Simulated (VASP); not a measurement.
# MoOF (P1) in VASP: single point with PBE+U

Aim: the single point of MoOF with PBE+U.

Everything below comes from runs of VASP 6.6.1. Logs are shortened: lines on timing, memory, paths and dates and some standing lists are left out, and cuts for length are marked.

### Step 1. The cell of the first run

The typed cell holds 3 atoms: a = 3.091 Å, b = 3.076 Å, c = 4.921 Å, α = 88.77°, β = 91.20°, γ = 120.91°.

### Step 2. Single point, PBE+U, collinear spin

File INCAR:

```
SYSTEM = MoOF
PREC     = Accurate       ! precision mode
ENCUT    = 600            ! plane-wave cutoff, eV
EDIFF    = 1E-6           ! SCF threshold, eV
ISMEAR   = -1             ! smearing method
SIGMA    = 0.15           ! smearing width, eV
LREAL    = .False.        ! projectors in reciprocal space
LASPH    = .True.         ! aspherical terms in the spheres
NELM     = 200            ! most SCF steps
ALGO     = Normal         ! electronic algorithm
ISIF     = 2              ! what is computed and relaxed
LWAVE    = .False.        ! write WAVECAR
LCHARG   = .True.         ! write CHGCAR
ISPIN    = 2              ! spin polarisation
MAGMOM   = 3 0 0          ! initial moments
LORBIT   = 11             ! projections on sites
LMAXMIX  = 4              ! l up to which the mixer works
LDAU     = .True.         ! DFT+U
LDAUTYPE = 2            
LDAUL    = 2 -1 -1        ! shell
LDAUU    = 3 0 0          ! U, eV
LDAUJ    = 0 0 0        
LDAUPRINT= 1            
GGA      = PE             ! functional
LELF     = .True.         ! ELF
LVHAR    = .True.       
NBANDS   = 24             ! bands
GGA_COMPAT= .False.
```

File KPOINTS:

```
regular mesh
0
Gamma
  3 3 2
  0 0 0
```

File POSCAR:

```
MoOF
1.0
    3.0904330600     -0.0203067900     -0.0314753200
   -1.5628032000      2.6496335300      0.0323335200
   -0.0524585400      0.0319401800      4.9208589400
Mo O F
1 1 1
Direct
    0.7776590000      0.2241540000      0.9271840000
    1.1017640000      0.8761510000      1.1839460000
    1.4326450000      0.5202660000      1.6822970000
```

Potentials or basis: VASP PAW PBE potentials, release 64 (Mo_sv, O, F).

Command:

```bash
$ cat potpaw_PBE.64/Mo_sv/POTCAR potpaw_PBE.64/O/POTCAR potpaw_PBE.64/F/POTCAR > POTCAR
$ mpirun -np 1 vasp_std > vasp.out
```

OUTCAR:

```text
SYSTEM = MoOF
   PREC = Accurate
   ENCUT = 600
   EDIFF = 1E-6
   ISMEAR = -1
   LREAL = .False.
   LASPH = .True.
   NELM = 200
   ISIF = 2
   ISPIN = 2
   LORBIT = 11
   GGA = PE

 ion  position               nearest neighbor table
   1  0.778  0.224  0.927-   3 2.08   3 2.13   2 2.15   2 2.18   2 2.20   3 2.23
   2  0.102  0.876  0.184-   1 2.15   1 2.18   1 2.20
   3  0.433  0.520  0.682-   1 2.08   1 2.13   1 2.23

  LATTYP: Found a triclinic cell.
 ALAT       =     3.0763545215
 B/A-ratio  =     0.9884719452
 C/A-ratio  =     1.5996993079
 COS(alpha) =     0.0005390606
 COS(beta)  =     0.0215146567
 COS(gamma) =     0.4895206452

  Lattice vectors:

 A1 = (   1.5628032000,  -2.6496335300,  -0.0323335200)
 A2 = (  -1.5276298600,  -2.6293267400,  -0.0008582000)
 A3 = (   0.0524585400,  -0.0319401800,  -4.9208589400)

Analysis of symmetry for initial positions (statically):
=====================================================================
 Subroutine PRICEL returns:
 Original cell was already a primitive cell.

 Routine SETGRP: Setting up the symmetry group for a
 triclinic supercell.

 Subroutine GETGRP returns: Found  1 space group operations
 (whereof  1 operations were pure point group operations)
 out of a pool of  2 trial point group operations.

The static configuration has the point symmetry C_1 .

Analysis of symmetry for dynamics (positions and initial velocities):
=====================================================================
 Subroutine PRICEL returns:
 Original cell was already a primitive cell.

 Routine SETGRP: Setting up the symmetry group for a
 triclinic supercell.

 Subroutine GETGRP returns: Found  1 space group operations
 (whereof  1 operations were pure point group operations)
 out of a pool of  2 trial point group operations.

The dynamic configuration has the point symmetry C_1 .

Analysis of structural, dynamic, and magnetic symmetry:
=====================================================================
 Subroutine PRICEL returns:
 Original cell was already a primitive cell.

 Routine SETGRP: Setting up the symmetry group for a
 triclinic supercell.

 Subroutine GETGRP returns: Found  1 space group operations
 (whereof  1 operations were pure point group operations)
 out of a pool of  2 trial point group operations.

The overall configuration has the point symmetry C_1 .

 Subroutine INISYM returns: Found  1 space group operations
 (whereof  1 operations are pure point group operations),
 and found     1 'primitive' translations

----------------------------------------------------------------------------------------

                                     Primitive cell

  volume of cell :      40.1324

  direct lattice vectors                    reciprocal lattice vectors
     3.090433060 -0.020306790 -0.031475320     0.324860709  0.191581810  0.002219645
    -1.562803200  2.649633530  0.032333520     0.002464879  0.378894205 -0.002433040
    -0.052458540  0.031940180  4.920858940     0.002061713 -0.001264187  0.203246739

  length of vectors
     3.090660052  3.076354521  4.921242199     0.377151159  0.378910034  0.203261127

  position of ions in fractional coordinates (direct lattice)
     0.777659000  0.224154000  0.927184000
     0.101764000  0.876151000  0.183946000
     0.432645000  0.520266000  0.682297000

  ion indices of the primitive-cell ions
   primitive index   ion index
                 1           1
                 2           2
                 3           3

----------------------------------------------------------------------------------------

 KPOINTS: regular mesh

Automatic generation of k-mesh.
[... 64 lines left out ...]
   EMIN   =  10.00;   EMAX   =-10.00  energy-range for DOS
   EFERMI =   0.00;   METHOD = LEGACY
   ISMEAR =    -1;   SIGMA  =   0.15  broadening in eV -4-tet -1-fermi 0-gaus
   EFERMI_NEDOS =   21; number of points for ismear=-14 and -15
   IALGO  =     38    algorithm
   IMIX   =      4    mixing-type and parameters
     AMIX     =   0.40;   BMIX     =  1.00
     AMIX_MAG =   1.60;   BMIX_MAG =  1.00
  volume/ion in A,a.u.               =      13.38        90.28
  Fermi-wavevector in a.u.,A,eV,Ry     =   1.434491  2.710794 27.997569  2.057763
  Thomas-Fermi vector in A             =   2.553893
   LORBIT       =     11    0 simple, 1 ext, 2 COOP (PROOUT), +10 PAW based schemes
 LDA+U is selected, type is set to LDAUTYPE =  2
   angular momentum for each species LDAUL =     2   -1   -1
   U (eV)           for each species LDAUU =   3.0  0.0  0.0
   J (eV)           for each species LDAUJ =   0.0  0.0  0.0
   GGA     = PE    functional components
   LHFCALC =     F    Hartree Fock is set to
   AEXX    =    0.0000 exact exchange contribution
   IVDW    =     0    specifies the selected vdW correction
   LEPSILON=     F    determine dielectric tensor
   LRPA    =     F    only Hartree local field effects (RPA)
 spin polarized calculation
  energy-cutoff  :      600.00
  volume of cell :       40.13
 maximum number of plane-waves:      1350
 NGX is ok and might be reduce to    28
   NGX = 13   NGY = 13   NGZ = 19

atom =   1  type =  1  l = 2

 onsite density matrix

spin component  1

  0.7074  0.0040 -0.0010  0.2814 -0.0059
  0.0040  0.4761 -0.0052  0.0059  0.2847
 -0.0010 -0.0052  0.8940  0.0064 -0.0017
  0.2814  0.0059  0.0064  0.4467  0.0038
 -0.0059  0.2847 -0.0017  0.0038  0.6944

spin component  2

  0.1272  0.0018  0.0013 -0.0699 -0.0000
  0.0018  0.1427  0.0019 -0.0048 -0.0693
  0.0013  0.0019  0.0591  0.0004 -0.0000
 -0.0699 -0.0048  0.0004  0.1462  0.0023
 -0.0000 -0.0693 -0.0000  0.0023  0.1246

 occupancies and eigenvectors

  o =  0.0586  v =  0.0000  0.0000  0.0000  0.0000  0.0000 -0.1220 -0.1629  0.9588 -0.1064 -0.1671      0.0000  0.0000  0.0000  0.0000  0.0000  0.0000  0.0000  0.0000  0.0000  0.0000
  o =  0.0640  v =  0.0000  0.0000  0.0000  0.0000  0.0000 -0.0720  0.6385  0.2219 -0.0451  0.7320      0.0000  0.0000  0.0000  0.0000  0.0000  0.0000  0.0000  0.0000  0.0000  0.0000
  o =  0.0663  v =  0.0000  0.0000  0.0000  0.0000  0.0000 -0.7395 -0.0408 -0.1770 -0.6477 -0.0234      0.0000  0.0000  0.0000  0.0000  0.0000  0.0000  0.0000  0.0000  0.0000  0.0000
  o =  0.2003  v =  0.0000  0.0000  0.0000  0.0000  0.0000  0.3830 -0.6143 -0.0061 -0.4167  0.5498      0.0000  0.0000  0.0000  0.0000  0.0000  0.0000  0.0000  0.0000  0.0000  0.0000
  o =  0.2105  v =  0.0000  0.0000  0.0000  0.0000  0.0000 -0.5351 -0.4321 -0.0082  0.6272  0.3653      0.0000  0.0000  0.0000  0.0000  0.0000  0.0000  0.0000  0.0000  0.0000  0.0000
  o =  0.2667  v =  0.5369 -0.0689  0.0090 -0.8386  0.0608  0.0000  0.0000  0.0000  0.0000  0.0000      0.0000  0.0000  0.0000  0.0000  0.0000  0.0000  0.0000  0.0000  0.0000  0.0000
  o =  0.2804  v = -0.0393 -0.8212 -0.0063  0.0831  0.5632  0.0000  0.0000  0.0000  0.0000  0.0000      0.0000  0.0000  0.0000  0.0000  0.0000  0.0000  0.0000  0.0000  0.0000  0.0000
  o =  0.8848  v =  0.6186 -0.2873 -0.4435  0.3832 -0.4373  0.0000  0.0000  0.0000  0.0000  0.0000      0.0000  0.0000  0.0000  0.0000  0.0000  0.0000  0.0000  0.0000  0.0000  0.0000
  o =  0.8897  v =  0.5568  0.3957  0.2815  0.3679  0.5646  0.0000  0.0000  0.0000  0.0000  0.0000      0.0000  0.0000  0.0000  0.0000  0.0000  0.0000  0.0000  0.0000  0.0000  0.0000
  o =  0.8971  v = -0.1323  0.2860 -0.8508 -0.0875  0.4112  0.0000  0.0000  0.0000  0.0000  0.0000      0.0000  0.0000  0.0000  0.0000  0.0000  0.0000  0.0000  0.0000  0.0000  0.0000

 number of electron      27.0000004 magnetization       2.9962310

 Free energy of the ion-electron system (eV)
  ---------------------------------------------------
  ext. energy  EPLUGINS =         0.00000000
  ---------------------------------------------------
  free energy    TOTEN  =       -19.31647547 eV

  energy without entropy =      -19.31243947  energy(sigma->0) =      -19.31445747

 E-fermi :   5.5632     XC(G=0): -10.4615

 val. band max:        4.6788057377   @ k =  -0.3333   0.3333   0.5000
 cond. band min:       6.3009154955   @ k =  -0.3333   0.3333   0.0000
 fundamental gap:      1.6221097578
 Fermi energy:         5.5631627079

 spin component 1

 k-point     1 :       0.0000    0.0000    0.0000
  band No.  band energies     occupation
      1     -57.0369      1.00000
      2     -31.2610      1.00000
      3     -31.0113      1.00000
      4     -30.9815      1.00000
      5     -20.4103      1.00000
      6     -12.6372      1.00000
[... 259 lines left out ...]
     23      21.5065      0.00000
     24      22.2506      0.00000
 Fermi energy:         5.5631627079

 spin component 2

 k-point     1 :       0.0000    0.0000    0.0000
  band No.  band energies     occupation
      1     -55.2825      1.00000
      2     -29.3449      1.00000
      3     -29.0941      1.00000
      4     -29.0382      1.00000
      5     -20.2285      1.00000
      6     -12.4862      1.00000
[... 259 lines left out ...]
     23      22.8444      0.00000
     24      23.6545      0.00000

------------------------ aborting loop because EDIFF is reached ----------------------------------------

  FORCE on cell =-STRESS in cart. coord.  units (eV):
  Direction    XX          YY          ZZ          XY          YZ          ZX
  --------------------------------------------------------------------------------------
  -------------------------------------------------------------------------------------
  Total        4.1063729      3.1696538     -3.1809459     -0.2184678     -0.6217046      0.6797644
  in kB      163.9358098    126.5398361   -126.9906452     -8.7217346    -24.8198716     27.1377506
  external PRESSURE =      54.4950002 kB  Pullay stress =       0.0000000 kB

 VOLUME and BASIS-vectors are now :
 -----------------------------------------------------------------------------
  energy-cutoff  :      600.00
  volume of cell :       40.13
      direct lattice vectors                 reciprocal lattice vectors
     3.090433060 -0.020306790 -0.031475320     0.324860709  0.191581810  0.002219645
    -1.562803200  2.649633530  0.032333520     0.002464879  0.378894205 -0.002433040
    -0.052458540  0.031940180  4.920858940     0.002061713 -0.001264187  0.203246739

 POSITION                                       TOTAL-FORCE (eV/Angst)
 -----------------------------------------------------------------------------------
      2.00436      0.60775      4.54531         0.206107     -0.728019      4.407088
     -1.06441      2.32529      0.93030         0.192868      0.084592     -3.505621
      0.48819      1.39152      3.36069        -0.398975      0.643427     -0.901467
 -----------------------------------------------------------------------------------
    total drift:                                0.000124     -0.000260     -0.000165

  FREE ENERGIE OF THE ION-ELECTRON SYSTEM (eV)
  ---------------------------------------------------
  free  energy   TOTEN  =       -19.3164754697 eV

  energy  without entropy=      -19.3124394682  energy(sigma->0) =      -19.31445747

 total charge

# of ion       s       p       d       tot
------------------------------------------
    1        2.226   6.140   3.776  12.141
    2        1.570   3.355   0.000   4.925
    3        1.737   4.373   0.000   6.109
--------------------------------------------------
tot          5.533  13.867   3.776  23.176

 magnetization (x)

# of ion       s       p       d       tot
------------------------------------------
    1        0.025   0.018   2.603   2.646
    2        0.001   0.059   0.000   0.060
    3        0.002   0.067   0.000   0.069
--------------------------------------------------
tot          0.028   0.144   2.603   2.775
```

Run time: 35 s. Hardware: 1 thread of Intel Xeon (Emerald Rapids), shared host; peak memory 0.21 GiB.

Results:

```yaml
Free_energy: -19.3165 eV
Pressure: 5.4 GPa
Largest_force: 4.472 eV/Å
Band_gap_on_the_k_mesh: 1.62 eV (least direct gap 1.65 eV)
Net_moment: 3.00 μB per cell
Site_moments: Mo +2.65; O +0.06; F +0.07 μB
Valence_electrons_inside_the_program's_atomic_spheres: Mo 12.14; O 4.92; F 6.11
```

Forces on the atoms (eV/Å):
```
Mo   0.206 -0.728  4.407
O    0.193  0.085 -3.506
F   -0.399  0.643 -0.901
```

Eigenvalues of the final occupation matrices:
| site | spin | trace | eigenvalues |
| --- | --- | --- | --- |
| site 1 d | 1 | 3.22 | 0.27 0.28 0.88 0.89 0.90 |
| site 1 d | 2 | 0.60 | 0.06 0.06 0.07 0.20 0.21 |

Caveat: the k points lie up to 0.79 Å⁻¹ apart; forces of over 1 eV/Å act on the atoms, so gaps and moduli don't describe the material at rest. A k mesh can miss the band edges.
